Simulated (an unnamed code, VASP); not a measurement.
## One calculation of Ca, two programs

```
Ca
1.0
     3.61195    0.00000    0.00000
     0.00000    3.61195    0.00000
     0.00000    0.00000    3.61195
Ca
1
Direct
  0.00000 0.00000 0.00000
```

Alike in both runs: task relaxation of cell and atoms; functional BLYP; k mesh 9 × 9 × 9; occupations fermi-dirac, width 0.1 eV; no spin polarisation.

|  | VASP | unnamed code |
| --- | --- | --- |
| version | VASP 6.6.1 | unnamed code |
| potentials or method | VASP PAW PBE potentials, release 64 (Ca_sv) | plane waves (420 eV) with PAW, scalar-relativistic |
| plane-wave cutoff (eV) | 500 | 420 |
| valence electrons in the cell | 10 | 10 |

|  | VASP | unnamed code | unnamed code less VASP |
| --- | --- | --- | --- |
| relaxed volume (Å³/atom) | 45.49 | 45.55 | +0.058 |
| relaxed length of the cell vector where the two differ most in proportion (Å) | 3.570 | 3.571 | +0.0015 |

VASP's potentials were made for PBE, not for BLYP.

Run times:

|  | VASP | unnamed code |
| --- | --- | --- |
| wall time | not given | 0.94 s |
| run on | 1 core | 2 threads |
| processor | Intel Xeon 8481C | Intel Xeon 6975P-C (Granite Rapids) |
| launch command | `mpirun -np 1 vasp_std > vasp.out` | not recorded |

Each run was timed once on a host shared with other jobs, which can slow it. The unnamed code's time covers its whole relaxation, of 4 steps. The unnamed code was a development build. These times show the scale of the cost.
